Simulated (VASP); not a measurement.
# MgCdTe2 in VASP: single point with PBE

Aim: the single point of MgCdTe2 with PBE.

Everything below comes from runs of VASP 6.6.1. Logs are shortened: lines on timing, memory, paths and dates and some standing lists are left out, and cuts for length are marked.

**1. The cell of the first run**

The cell holds a slab with vacuum, 8 atoms: a = 4.611 Å, b = 4.611 Å, c = 27.173 Å, α = 90.00°, β = 90.00°, γ = 120.00°.

**2. Single point, PBE**

The input, INCAR:

```
PREC = Accurate
ENCUT = 520
EDIFF = 1E-6
ISMEAR = -1
SIGMA = 0.05
LREAL = False
LASPH = True
NELM = 120
ALGO = Normal
ISIF = 2
LWAVE = False
LCHARG = True
LDIPOL = True
IDIPOL = 3
DIPOL = 0.5 0.5 0.499
GGA = PE
LELF = True
LVHAR = True
LVACPOTAV = True
NBANDS = 36
GGA_COMPAT = False
NELMDL = -8
```

The input, KPOINTS:

```
Automatic mesh
0
Gamma
  7 7 1
```

The input, POSCAR:

```
MgCdTe2
1.0
    4.6111893314      0.0000000000      0.0000000000
   -2.3055946658      3.9934071027      0.0000000000
    0.0000000000      0.0000000000     27.1733906451
Te Mg Cd
4 2 2
Direct
    0.0000000000      0.0000000000      0.2760053060
    0.3333333333      0.6666666667      0.4117217977
    0.6666666667      0.3333333333      0.5522536967
    0.0000000000      0.0000000000      0.6879701884
    0.3333333333      0.6666666667      0.3085237389
    0.0000000000      0.0000000000      0.5847721295
    0.6666666667      0.3333333333      0.4477463033
    0.3333333333      0.6666666667      0.7239946940
```

Potentials or basis: VASP PAW PBE potentials, release 64 (Te, Mg, Cd).

Command:

```bash
cat potpaw_PBE.64/Te/POTCAR potpaw_PBE.64/Mg/POTCAR potpaw_PBE.64/Cd/POTCAR > POTCAR
mpirun -np 1 vasp_std > vasp.out
```

OUTCAR:

```text
PREC = Accurate
   ENCUT = 520
   EDIFF = 1E-6
   ISMEAR = -1
   LREAL = False
   LASPH = True
   NELM = 120
   ISIF = 2
   GGA = PE
   NELMDL = -8

 ion  position               nearest neighbor table
   1  0.000  0.000  0.276-   5 2.81   5 2.81   5 2.81
   2  0.333  0.667  0.412-   5 2.80   7 2.84   7 2.84   7 2.84
   3  0.667  0.333  0.552-   6 2.81   6 2.81   6 2.81   7 2.84
   4  0.000  0.000  0.688-   6 2.80   8 2.84   8 2.84   8 2.84
   5  0.333  0.667  0.309-   2 2.80   1 2.81   1 2.81   1 2.81
   6  0.000  0.000  0.585-   4 2.80   3 2.81   3 2.81   3 2.81
   7  0.667  0.333  0.448-   2 2.84   2 2.84   2 2.84   3 2.84
   8  0.333  0.667  0.724-   4 2.84   4 2.84   4 2.84

  LATTYP: Found a hexagonal cell.
 ALAT       =     4.6111893314
 C/A-ratio  =     5.8929245130

  Lattice vectors:

 A1 = (   4.6111893314,   0.0000000000,   0.0000000000)
 A2 = (  -2.3055946658,   3.9934071027,   0.0000000000)
 A3 = (   0.0000000000,   0.0000000000,  27.1733906451)

Analysis of symmetry for initial positions (statically):
=====================================================================
 Subroutine PRICEL returns:
 Original cell was already a primitive cell.

 Routine SETGRP: Setting up the symmetry group for a
 hexagonal supercell.

 Subroutine GETGRP returns: Found  6 space group operations
 (whereof  6 operations were pure point group operations)
 out of a pool of 24 trial point group operations.

The static configuration has the point symmetry C_3v.

Analysis of symmetry for dynamics (positions and initial velocities):
=====================================================================
 Subroutine PRICEL returns:
 Original cell was already a primitive cell.

 Routine SETGRP: Setting up the symmetry group for a
 hexagonal supercell.

 Subroutine GETGRP returns: Found  6 space group operations
 (whereof  6 operations were pure point group operations)
 out of a pool of 24 trial point group operations.

The dynamic configuration has the point symmetry C_3v.

 Subroutine INISYM returns: Found  6 space group operations
 (whereof  6 operations are pure point group operations),
 and found     1 'primitive' translations

----------------------------------------------------------------------------------------

                                     Primitive cell

  volume of cell :     500.3805

  direct lattice vectors                    reciprocal lattice vectors
     4.611189331  0.000000000  0.000000000     0.216863791  0.125206368  0.000000000
    -2.305594666  3.993407103  0.000000000     0.000000000  0.250412736  0.000000000
     0.000000000  0.000000000 27.173390645     0.000000000  0.000000000  0.036800707

  length of vectors
     4.611189331  4.611189331 27.173390645     0.250412736  0.250412736  0.036800707

  position of ions in fractional coordinates (direct lattice)
     0.000000000  0.000000000  0.276005306
     0.333333333  0.666666667  0.411721798
     0.666666667  0.333333333  0.552253697
     0.000000000  0.000000000  0.687970188
     0.333333333  0.666666667  0.308523739
     0.000000000  0.000000000  0.584772130
     0.666666667  0.333333333  0.447746303
     0.333333333  0.666666667  0.723994694

  ion indices of the primitive-cell ions
   primitive index   ion index
                 1           1
                 2           2
                 3           3
                 4           4
                 5           5
                 6           6
                 7           7
                 8           8

----------------------------------------------------------------------------------------

 KPOINTS: Automatic mesh

Automatic generation of k-mesh.
 Grid dimensions read from file:
 generate k-points for:    7    7    1

 Generating k-lattice:

  Cartesian coordinates                     Fractional coordinates (reciprocal lattice)
     0.030980542  0.017886624  0.000000000     0.142857143  0.000000000  0.000000000
     0.000000000  0.035773248  0.000000000     0.000000000  0.142857143  0.000000000
     0.000000000  0.000000000  0.036800707     0.000000000  0.000000000  1.000000000

  Length of vectors
     0.035773248  0.035773248  0.036800707

  Shift w.r.t. Gamma in fractional coordinates (k-lattice)
     0.000000000  0.000000000  0.000000000

 Subroutine IBZKPT returns following result:
 ===========================================

 Found      8 irreducible k-points:

 Following reciprocal coordinates:
            Coordinates               Weight
  0.000000  0.000000  0.000000      1.000000
  0.142857  0.000000  0.000000      6.000000
  0.285714  0.000000  0.000000      6.000000
  0.428571  0.000000  0.000000      6.000000
  0.142857  0.142857  0.000000      6.000000
  0.285714  0.142857  0.000000     12.000000
  0.428571  0.142857  0.000000      6.000000
  0.285714  0.285714  0.000000      6.000000
   k-points           NKPTS =      8   k-points in BZ     NKDIM =      8   number of bands    NBANDS=     36
   number of dos      NEDOS =    301   number of ions     NIONS =      8
   total plane-waves  NPLWV = 272160
   dimension x,y,z NGX =    36 NGY =   36 NGZ =  210
   dimension x,y,z NGXF=    72 NGYF=   72 NGZF=  420
   ions per type =               4   2   2
   NGX,Y,Z   is equivalent  to a cutoff of  12.98, 12.98, 12.85 a.u.
   NGXF,Y,Z  is equivalent  to a cutoff of  25.96, 25.96, 25.70 a.u.
 SYSTEM =  unknown system
   PREC   = accura    normal or accurate (medium, high low for compatibility)
   ISTART =      0    job   : 0-new  1-cont  2-samecut
   ICHARG =      2    charge: 1-file 2-atom 10-const
   ISPIN  =      1    spin polarized calculation?
   LNONCOLLINEAR =      F non collinear calculations
   LSORBIT =      F    spin-orbit coupling
   LASPH  =      T    aspherical Exc in radial PAW
   ENCUT  =  520.0 eV  38.22 Ry    6.18 a.u.   8.57  8.57 50.52*2*pi/ulx,y,z
   NELM   =    120;   NELMIN=  2; NELMDL= -8     # of ELM steps
   EDIFF  = 0.1E-05   stopping-criterion for ELM
   LREAL  =      F    real-space projection
   EDIFFG = 0.1E-04   stopping-criterion for IOM
   NSW    =      0    number of steps for IOM
   IBRION =     -1    ionic relax: 0-MD 1-quasi-New 2-CG
   NFREE  =      0    steps in history (QN), initial steepest desc. (CG)
   ISIF   =      2    stress and relaxation
   ISYM   =      2    0-nonsym 1-usesym 2-fastsym
   POTIM  = 0.5000    time-step for ionic-motion
   TEBEG  =    0.0;   TEEND  =   0.0 temperature during run
   PSTRESS=    0.0 pullay stress
   NELECT =      52.0000    total number of electrons
   NUPDOWN=      -1.0000    fix difference up-down
   EMIN   =  10.00;   EMAX   =-10.00  energy-range for DOS
   EFERMI =   0.00;   METHOD = LEGACY
   ISMEAR =    -1;   SIGMA  =   0.05  broadening in eV -4-tet -1-fermi 0-gaus
   EFERMI_NEDOS =   21; number of points for ismear=-14 and -15
   IALGO  =     38    algorithm
   IMIX   =      4    mixing-type and parameters
     AMIX     =   0.40;   BMIX     =  1.00
     AMIX_MAG =   1.60;   BMIX_MAG =  1.00
  volume/ion in A,a.u.               =      62.55       422.09
  Fermi-wavevector in a.u.,A,eV,Ry     =   0.769678  1.454481  8.060152  0.592404
  Thomas-Fermi vector in A             =   1.870719
   LORBIT       =      0    0 simple, 1 ext, 2 COOP (PROOUT), +10 PAW based schemes
   GGA     = PE    functional components
   LHFCALC =     F    Hartree Fock is set to
   AEXX    =    0.0000 exact exchange contribution
   IVDW    =     0    specifies the selected vdW correction
   LEPSILON=     F    determine dielectric tensor
   LRPA    =     F    only Hartree local field effects (RPA)
 non-spin polarized calculation
  energy-cutoff  :      520.00
  volume of cell :      500.38
 maximum number of plane-waves:     13535
 NGX is ok and might be reduce to    36
   NGX = 17   NGY = 17   NGZ =101

 dipolmoment           0.000000      0.000000      0.000035 electrons x Angstroem

 number of electron      52.0000010 magnetization

 dipolmoment           0.000000      0.000000     -0.327356 electrons x Angstroem

 Free energy of the ion-electron system (eV)
  ---------------------------------------------------
  ext. energy  EPLUGINS =         0.00000000
  ---------------------------------------------------
  free energy    TOTEN  =       -20.75937861 eV

  energy without entropy =      -20.69448798  energy(sigma->0) =      -20.72693330

 E-fermi :  -0.5507     XC(G=0):  -5.0005

 val. band max:       -0.6075595023   @ k =   0.1429   0.0000   0.0000
 cond. band min:      -0.5255652783   @ k =   0.1429   0.0000   0.0000
 fundamental gap:      0.0819942240
 Fermi energy:        -0.5506923739

 k-point     1 :       0.0000    0.0000    0.0000
  band No.  band energies     occupation
      1     -12.8272      2.00000
      2     -11.8862      2.00000
      3     -11.3413      2.00000
      4     -10.2079      2.00000
      5     -10.2079      2.00000
      6     -10.0552      2.00000
[... 28 lines left out ...]
     35       3.5858      0.00000
     36       3.5858      0.00000

 k-point     2 :       0.1429    0.0000    0.0000
  band No.  band energies     occupation
      1     -12.7769      2.00000
      2     -11.8240      2.00000
      3     -11.2952      2.00000
      4     -10.1947      2.00000
      5     -10.1790      2.00000
      6     -10.0343      2.00000
[... 28 lines left out ...]
     35       3.3556      0.00000
     36       3.6226      0.00000

 k-point     3 :       0.2857    0.0000    0.0000
  band No.  band energies     occupation
      1     -12.6643      2.00000
      2     -11.6750      2.00000
      3     -11.1929      2.00000
      4     -10.1683      2.00000
      5     -10.1217      2.00000
      6     -10.0398      2.00000
[... 28 lines left out ...]
     35       3.7299      0.00000
     36       3.9763      0.00000

 k-point     4 :       0.4286    0.0000    0.0000
  band No.  band energies     occupation
      1     -12.5754      2.00000
      2     -11.5441      2.00000
      3     -11.1136      2.00000
      4     -10.1518      2.00000
      5     -10.0997      2.00000
      6     -10.0330      2.00000
[... 28 lines left out ...]
     35       3.8106      0.00000
     36       4.1554      0.00000

 k-point     5 :       0.1429    0.1429    0.0000
  band No.  band energies     occupation
      1     -12.6956      2.00000
      2     -11.7179      2.00000
      3     -11.2211      2.00000
      4     -10.1774      2.00000
      5     -10.1322      2.00000
      6     -10.0404      2.00000
[... 28 lines left out ...]
     35       3.8143      0.00000
     36       3.9073      0.00000

 k-point     6 :       0.2857    0.1429    0.0000
  band No.  band energies     occupation
      1     -12.5955      2.00000
      2     -11.5749      2.00000
      3     -11.1314      2.00000
      4     -10.1592      2.00000
      5     -10.0935      2.00000
      6     -10.0404      2.00000
[... 28 lines left out ...]
     35       3.8938      0.00000
     36       4.0588      0.00000

 k-point     7 :       0.4286    0.1429    0.0000
  band No.  band energies     occupation
      1     -12.5519      2.00000
      2     -11.5066      2.00000
      3     -11.0930      2.00000
      4     -10.1524      2.00000
      5     -10.0866      2.00000
      6     -10.0327      2.00000
[... 28 lines left out ...]
     35       3.8401      0.00000
     36       4.2025      0.00000

 k-point     8 :       0.2857    0.2857    0.0000
  band No.  band energies     occupation
      1     -12.5421      2.00000
      2     -11.4904      2.00000
      3     -11.0844      2.00000
      4     -10.1552      2.00000
      5     -10.0687      2.00000
      6     -10.0387      2.00000
[... 28 lines left out ...]
     35       4.2859      0.00000
     36       4.4910      0.00000

------------------------ aborting loop because EDIFF is reached ----------------------------------------

  FORCE on cell =-STRESS in cart. coord.  units (eV):
  Direction    XX          YY          ZZ          XY          YZ          ZX
  --------------------------------------------------------------------------------------
  -------------------------------------------------------------------------------------
  Total        0.9343581      0.9343581      2.4505584     -0.0000000      0.0000000      0.0000000
  in kB        2.9917380      2.9917380      7.8464872     -0.0000000      0.0000000      0.0000000
  external PRESSURE =       4.6099877 kB  Pullay stress =       0.0000000 kB

 VOLUME and BASIS-vectors are now :
 -----------------------------------------------------------------------------
  energy-cutoff  :      520.00
  volume of cell :      500.38
      direct lattice vectors                 reciprocal lattice vectors
     4.611189331  0.000000000  0.000000000     0.216863791  0.125206368  0.000000000
    -2.305594666  3.993407103  0.000000000     0.000000000  0.250412736  0.000000000
     0.000000000  0.000000000 27.173390645     0.000000000  0.000000000  0.036800707

 POSITION                                       TOTAL-FORCE (eV/Angst)
 -----------------------------------------------------------------------------------
      0.00000      0.00000      7.50000         0.000000     -0.000000      0.081115
     -0.00000      2.66227     11.18788        -0.000000     -0.000000      0.355861
      2.30559      1.33114     15.00661         0.000000      0.000000      0.474059
      0.00000      0.00000     18.69448        -0.000000     -0.000000      0.610568
     -0.00000      2.66227      8.38364         0.000000     -0.000000     -0.391820
      0.00000      0.00000     15.89024         0.000000     -0.000000     -0.447765
      2.30559      1.33114     12.16679        -0.000000     -0.000000     -0.416348
     -0.00000      2.66227     19.67339        -0.000000      0.000000     -0.265670
 -----------------------------------------------------------------------------------
    total drift:                               -0.000000      0.000000      0.000995

  FREE ENERGIE OF THE ION-ELECTRON SYSTEM (eV)
  ---------------------------------------------------
  free  energy   TOTEN  =       -20.7593786141 eV

  energy  without entropy=      -20.6944879779  energy(sigma->0) =      -20.72693330

 vacuum level on the upper side and lower side of the slab         2.376         5.606
```

Wall time 8.2 min (1 thread of Intel Xeon 8481C, shared host); peak memory 0.64 GiB.

What came out:

```
Free energy            : -20.7594 eV
Largest force          : 0.611 eV/Å
Band gap on the k mesh : zero (bands 26 and 27 overlap by 0.04 eV)
```

Forces in eV/Å, atoms in the order of the input:
```
Te   0.000  0.000  0.081
Te   0.000  0.000  0.356
Te   0.000  0.000  0.474
Te   0.000  0.000  0.611
Mg   0.000  0.000 -0.392
Mg   0.000  0.000 -0.448
Cd   0.000  0.000 -0.416
Cd   0.000  0.000 -0.266
```

Caveat: spin-orbit coupling is left out, which moves the levels of the heavy elements.

The gap in the log of VASP goes by the Fermi energy; the results here count the filled bands.